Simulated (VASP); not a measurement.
# MnN2Cl2 (Cmmm) in VASP: single point with r2SCAN

Aim: the single point of MnN2Cl2 with r2SCAN.

All numbers are computed with VASP 6.6.1; they aren't measurements. Logs are shortened: lines on timing, memory, paths and dates and some standing lists are left out, and cuts for length are marked.

## Step 1: The cell of the first run

Symmetry: Cmmm, No. 65, orthorhombic system. The conventional cell has a = 7.819 Å, b = 7.925 Å, c = 3.786 Å, α = 90.00°, β = 90.00°, γ = 90.00°. Mn (site symmetry mmm) has 2 N at 1.98 Å and 4 Cl at 2.59 Å within 2.6 Å. Within 2.6 Å of N (site symmetry m2m) lie 1 Mn at 1.98 Å. Cl (site symmetry 2mm) has 2 Mn at 2.59 Å and 4 N at 3.26 Å within 3.4 Å.

## Step 2: Single point, r2SCAN

POSCAR

```
MnN2Cl2
1.0
   -3.7856408300      0.0000000000      0.0000000000
    0.0000000000     -3.9626151800      3.9096658400
    0.0000000000      3.9626151800      3.9096658400
Mn N Cl
1 2 2
Direct
    0.0000000000      0.0000000000      0.0000000000
    0.0000000000      0.7500000000      0.2500000000
    0.0000000000      0.2500000000      0.7500000000
    0.5000000000      0.2260000000      0.2260000000
    0.5000000000      0.7740000000      0.7740000000
```

INCAR.step1

```
SYSTEM = MnN2Cl2
ALGO = Normal
EDIFF = 1E-4
ENCUT = 520
GGA = PE
ISMEAR = -5
LASPH = .TRUE.
LCHARG = .FALSE.
LMAXMIX = 4
LREAL = .FALSE.
LWAVE = .TRUE.
NELM = 100
PREC = Accurate
SIGMA = 0.0122
```

INCAR.step2

```
SYSTEM = MnN2Cl2
ALGO = Normal
EDIFF = 1E-7
ENCUT = 520
ISIF = 2
ISMEAR = 0
ISTART = 1
LASPH = .TRUE.
LCHARG = .FALSE.
LMAXMIX = 4
LMIXTAU = .TRUE.
LORBIT = 11
LREAL = .FALSE.
LWAVE = .FALSE.
METAGGA = R2SCAN
NELM = 100
PREC = Accurate
SIGMA = 0.0122
```

KPOINTS

```
k-points
0
G
  9 6 6
  0 0 0
```

Potentials or basis: VASP PAW PBE potentials, release 64 (Mn_pv, N, Cl).

On the command line:

```sh
$ cat potpaw_PBE.64/Mn_pv/POTCAR potpaw_PBE.64/N/POTCAR potpaw_PBE.64/Cl/POTCAR > POTCAR
$ cp INCAR.step1 INCAR
$ mpirun -np 1 vasp_std > vasp.out
$ cp INCAR.step2 INCAR
$ mpirun -np 1 vasp_std > vasp.out
```

OUTCAR:

```text
SYSTEM = MnN2Cl2
   EDIFF = 1E-7
   ENCUT = 520
   ISIF = 2
   ISMEAR = 0
   ISTART = 1
   LASPH = .TRUE.
   LORBIT = 11
   LREAL = .FALSE.
   METAGGA = R2SCAN
   NELM = 100
   PREC = Accurate

 ion  position               nearest neighbor table
   1  0.000  0.000  0.000-   2 1.98   3 1.98   4 2.59   5 2.59   4 2.59   5 2.59
   2  0.000  0.750  0.250-   1 1.98
   3  0.000  0.250  0.750-   1 1.98
   4  0.500  0.226  0.226-   1 2.59   1 2.59
   5  0.500  0.774  0.774-   1 2.59   1 2.59

  LATTYP: Found a base centered orthorhombic cell.
 ALAT       =     7.8193316800
 B/A-ratio  =     1.0135431881
 C/A-ratio  =     0.4841386687

  Lattice vectors:

 A1 = (   0.0000000000,  -3.9626151800,   3.9096658400)
 A2 = (   0.0000000000,   3.9626151800,   3.9096658400)
 A3 = (  -3.7856408300,   0.0000000000,   0.0000000000)

Analysis of symmetry for initial positions (statically):
=====================================================================
 Subroutine PRICEL returns:
 Original cell was already a primitive cell.

 Routine SETGRP: Setting up the symmetry group for a
 base centered orthorhombic supercell.

 Subroutine GETGRP returns: Found  8 space group operations
 (whereof  8 operations were pure point group operations)
 out of a pool of  8 trial point group operations.

The static configuration has the point symmetry D_2h.

Analysis of symmetry for dynamics (positions and initial velocities):
=====================================================================
 Subroutine PRICEL returns:
 Original cell was already a primitive cell.

 Routine SETGRP: Setting up the symmetry group for a
 base centered orthorhombic supercell.

 Subroutine GETGRP returns: Found  8 space group operations
 (whereof  8 operations were pure point group operations)
 out of a pool of  8 trial point group operations.

The dynamic configuration has the point symmetry D_2h.

 Subroutine INISYM returns: Found  8 space group operations
 (whereof  8 operations are pure point group operations),
 and found     1 'primitive' translations

----------------------------------------------------------------------------------------

                                     Primitive cell

  volume of cell :     117.2981

  direct lattice vectors                    reciprocal lattice vectors
    -3.785640830  0.000000000  0.000000000    -0.264156069  0.000000000  0.000000000
     0.000000000 -3.962615180  3.909665840     0.000000000 -0.126179298  0.127888168
     0.000000000  3.962615180  3.909665840     0.000000000  0.126179298  0.127888168

  length of vectors
     3.785640830  5.566669206  5.566669206     0.264156069  0.179656891  0.179656891

  position of ions in fractional coordinates (direct lattice)
     0.000000000  0.000000000  0.000000000
     0.000000000  0.750000000  0.250000000
     0.000000000  0.250000000  0.750000000
     0.500000000  0.226000000  0.226000000
     0.500000000  0.774000000  0.774000000

  ion indices of the primitive-cell ions
   primitive index   ion index
                 1           1
                 2           2
                 3           3
                 4           4
                 5           5

----------------------------------------------------------------------------------------

 KPOINTS: k-points

Automatic generation of k-mesh.
 Grid dimensions read from file:
 generate k-points for:    9    6    6

 Generating k-lattice:

  Cartesian coordinates                     Fractional coordinates (reciprocal lattice)
    -0.029350674  0.000000000  0.000000000     0.111111111  0.000000000  0.000000000
     0.000000000 -0.021029883  0.021314695     0.000000000  0.166666667  0.000000000
     0.000000000  0.021029883  0.021314695     0.000000000  0.000000000  0.166666667

  Length of vectors
     0.029350674  0.029942815  0.029942815

  Shift w.r.t. Gamma in fractional coordinates (k-lattice)
     0.000000000  0.000000000  0.000000000

 Subroutine IBZKPT returns following result:
 ===========================================

 Found     65 irreducible k-points:

 Following reciprocal coordinates:
            Coordinates               Weight
  0.000000  0.000000  0.000000      1.000000
  0.111111  0.000000  0.000000      2.000000
  0.222222  0.000000  0.000000      2.000000
  0.333333  0.000000  0.000000      2.000000
  0.444444  0.000000  0.000000      2.000000
  0.000000  0.166667  0.000000      4.000000
[... 16 lines left out ...]
  0.222222  0.166667  0.166667      4.000000
  0.333333  0.166667  0.166667      4.000000
 [... further k-points ...]
   k-points           NKPTS =     65   k-points in BZ     NKDIM =     65   number of bands    NBANDS=     22
   number of dos      NEDOS =    301   number of ions     NIONS =      5
   total plane-waves  NPLWV =  49392
   dimension x,y,z NGX =    28 NGY =   42 NGZ =   42
   dimension x,y,z NGXF=    56 NGYF=   84 NGZF=   84
   ions per type =               1   2   2
   NGX,Y,Z   is equivalent  to a cutoff of  12.30, 12.54, 12.54 a.u.
   NGXF,Y,Z  is equivalent  to a cutoff of  24.59, 25.09, 25.09 a.u.
 SYSTEM =  MnN2Cl2
   PREC   = accura    normal or accurate (medium, high low for compatibility)
   ISTART =      1    job   : 0-new  1-cont  2-samecut
   ICHARG =      0    charge: 1-file 2-atom 10-const
   ISPIN  =      1    spin polarized calculation?
   LNONCOLLINEAR =      F non collinear calculations
   LSORBIT =      F    spin-orbit coupling
   LASPH  =      T    aspherical Exc in radial PAW
   ENCUT  =  520.0 eV  38.22 Ry    6.18 a.u.   7.04 10.35 10.35*2*pi/ulx,y,z
   NELM   =    100;   NELMIN=  2; NELMDL=  0     # of ELM steps
   EDIFF  = 0.1E-06   stopping-criterion for ELM
   LREAL  =      F    real-space projection
   EDIFFG = 0.1E-05   stopping-criterion for IOM
   NSW    =      0    number of steps for IOM
   IBRION =     -1    ionic relax: 0-MD 1-quasi-New 2-CG
   NFREE  =      0    steps in history (QN), initial steepest desc. (CG)
   ISIF   =      2    stress and relaxation
   ISYM   =      2    0-nonsym 1-usesym 2-fastsym
   POTIM  = 0.5000    time-step for ionic-motion
   TEBEG  =    0.0;   TEEND  =   0.0 temperature during run
   PSTRESS=    0.0 pullay stress
   NELECT =      37.0000    total number of electrons
   NUPDOWN=      -1.0000    fix difference up-down
   EMIN   =  10.00;   EMAX   =-10.00  energy-range for DOS
   EFERMI =   0.00;   METHOD = LEGACY
   ISMEAR =     0;   SIGMA  =   0.01  broadening in eV -4-tet -1-fermi 0-gaus
   EFERMI_NEDOS =   21; number of points for ismear=-14 and -15
   IALGO  =     38    algorithm
   IMIX   =      4    mixing-type and parameters
     AMIX     =   0.40;   BMIX     =  1.00
     AMIX_MAG =   1.60;   BMIX_MAG =  1.00
  volume/ion in A,a.u.               =      23.46       158.31
  Fermi-wavevector in a.u.,A,eV,Ry     =   1.114410  2.105930 16.897214  1.241910
  Thomas-Fermi vector in A             =   2.251005
   LORBIT       =     11    0 simple, 1 ext, 2 COOP (PROOUT), +10 PAW based schemes
   METAGGA = R2SCAN    functional components
   LHFCALC =     F    Hartree Fock is set to
   AEXX    =    0.0000 exact exchange contribution
   IVDW    =     0    specifies the selected vdW correction
   LEPSILON=     F    determine dielectric tensor
   LRPA    =     F    only Hartree local field effects (RPA)
 non-spin polarized calculation
 Gauss-broadening in eV      SIGMA  =   0.01
  energy-cutoff  :      520.00
  volume of cell :      117.30
 maximum number of plane-waves:      3186
   NGX = 15   NGY = 21   NGZ = 21

 number of electron      37.0000018 magnetization

 Free energy of the ion-electron system (eV)
  ---------------------------------------------------
  ext. energy  EPLUGINS =         0.00000000
  ---------------------------------------------------
  free energy    TOTEN  =       -36.46283532 eV

  energy without entropy =      -36.46212433  energy(sigma->0) =      -36.46247983

 E-fermi :  -1.0787     XC(G=0):  -8.5761

 val. band max:       -1.0861151015   @ k =   0.4444  -0.3333   0.1667
 cond. band min:      -1.0780228886   @ k =   0.3333   0.3333  -0.0000
 fundamental gap:      0.0080922129
 Fermi energy:        -1.0786558737

 k-point     1 :       0.0000    0.0000    0.0000
  band No.  band energies     occupation
      1     -51.1387      2.00000
      2     -50.7407      2.00000
      3     -50.7078      2.00000
      4     -15.9695      2.00000
      5     -15.5137      2.00000
      6     -13.9951      2.00000
[... 14 lines left out ...]
     21       0.2556      0.00000
     22       0.5149      0.00000

 k-point     2 :       0.1111    0.0000    0.0000
  band No.  band energies     occupation
      1     -51.1387      2.00000
      2     -50.7410      2.00000
      3     -50.7078      2.00000
      4     -15.9340      2.00000
      5     -15.5033      2.00000
      6     -14.0072      2.00000
[... 14 lines left out ...]
     21       0.2491      0.00000
     22       0.4003      0.00000

 k-point     3 :       0.2222    0.0000    0.0000
  band No.  band energies     occupation
      1     -51.1386      2.00000
      2     -50.7419      2.00000
      3     -50.7077      2.00000
      4     -15.8395      2.00000
      5     -15.4766      2.00000
      6     -14.0422      2.00000
[... 14 lines left out ...]
     21       0.2353      0.00000
     22       0.3192      0.00000
[... 476 lines left out ...]
 k-point    23 :       0.2222    0.1667    0.1667
  band No.  band energies     occupation
      1     -51.1386      2.00000
      2     -50.7419      2.00000
      3     -50.7077      2.00000
      4     -15.8003      2.00000
      5     -15.5012      2.00000
      6     -14.0522      2.00000
[... 14 lines left out ...]
     21       0.2764      0.00000
     22       0.3454      0.00000

 k-point    24 :       0.3333    0.1667    0.1667
  band No.  band energies     occupation
      1     -51.1386      2.00000
      2     -50.7429      2.00000
      3     -50.7076      2.00000
      4     -15.6925      2.00000
      5     -15.4675      2.00000
      6     -14.0870      2.00000
[... 14 lines left out ...]
     21       0.2456      0.00000
     22       0.2634      0.00000

 [... further k-points ...]

------------------------ aborting loop because EDIFF is reached ----------------------------------------

  FORCE on cell =-STRESS in cart. coord.  units (eV):
  Direction    XX          YY          ZZ          XY          YZ          ZX
  --------------------------------------------------------------------------------------
  -------------------------------------------------------------------------------------
  Total       -8.8276412    -20.8923728     -7.5632162      0.0000000      0.0000000      0.0000000
  in kB     -120.5769553   -285.3694039   -103.3061452      0.0000000      0.0000000      0.0000000
  external PRESSURE =    -169.7508348 kB  Pullay stress =       0.0000000 kB

 VOLUME and BASIS-vectors are now :
 -----------------------------------------------------------------------------
  energy-cutoff  :      520.00
  volume of cell :      117.30
      direct lattice vectors                 reciprocal lattice vectors
    -3.785640830  0.000000000  0.000000000    -0.264156069  0.000000000  0.000000000
     0.000000000 -3.962615180  3.909665840     0.000000000 -0.126179298  0.127888168
     0.000000000  3.962615180  3.909665840     0.000000000  0.126179298  0.127888168

 POSITION                                       TOTAL-FORCE (eV/Angst)
 -----------------------------------------------------------------------------------
      0.00000      0.00000      0.00000        -0.000000      0.000000      0.000000
      0.00000     -1.98131      3.90967        -0.000000     -4.858841      0.000000
      0.00000      1.98131      3.90967        -0.000000      4.858841      0.000000
     -1.89282      0.00000      1.76717         0.000000      0.000000     -1.586721
     -1.89282      0.00000      6.05216        -0.000000      0.000000      1.586721
 -----------------------------------------------------------------------------------
    total drift:                                0.000000     -0.000000      0.000000

  FREE ENERGIE OF THE ION-ELECTRON SYSTEM (eV)
  ---------------------------------------------------
  free  energy   TOTEN  =       -36.4628353222 eV

  energy  without entropy=      -36.4621243288  energy(sigma->0) =      -36.46247983

 total charge

# of ion       s       p       d       tot
------------------------------------------
    1        0.249   6.261   4.875  11.385
    2        1.368   1.949   0.000   3.317
    3        1.368   1.949   0.000   3.317
    4        1.619   3.406   0.000   5.025
    5        1.619   3.406   0.000   5.025
--------------------------------------------------
tot          6.223  16.970   4.875  28.068
```

Wall time 4.8 min (1 thread of Intel Xeon 6975P-C (Granite Rapids), shared host); peak memory 0.34 GiB.

Results:

```
Free energy                                           : -36.4628 eV
Pressure                                              : -17.0 GPa
Largest force                                         : 4.859 eV/Å
Valence electrons inside the program's atomic spheres : Mn 11.38; N 3.32; Cl 5.03
```

Forces in eV/Å, atoms in the order of the input:
```
Mn   0.000  0.000  0.000
N    0.000 -4.859  0.000
N    0.000  4.859  0.000
Cl   0.000  0.000 -1.587
Cl   0.000  0.000  1.587
```

Caveat: the PAW data sets were made with another functional, which shifts forces and pressure a little; an odd number of electrons without spin polarisation forces a metal; a magnetic or distorted state may lie lower; the run has no spin polarisation.
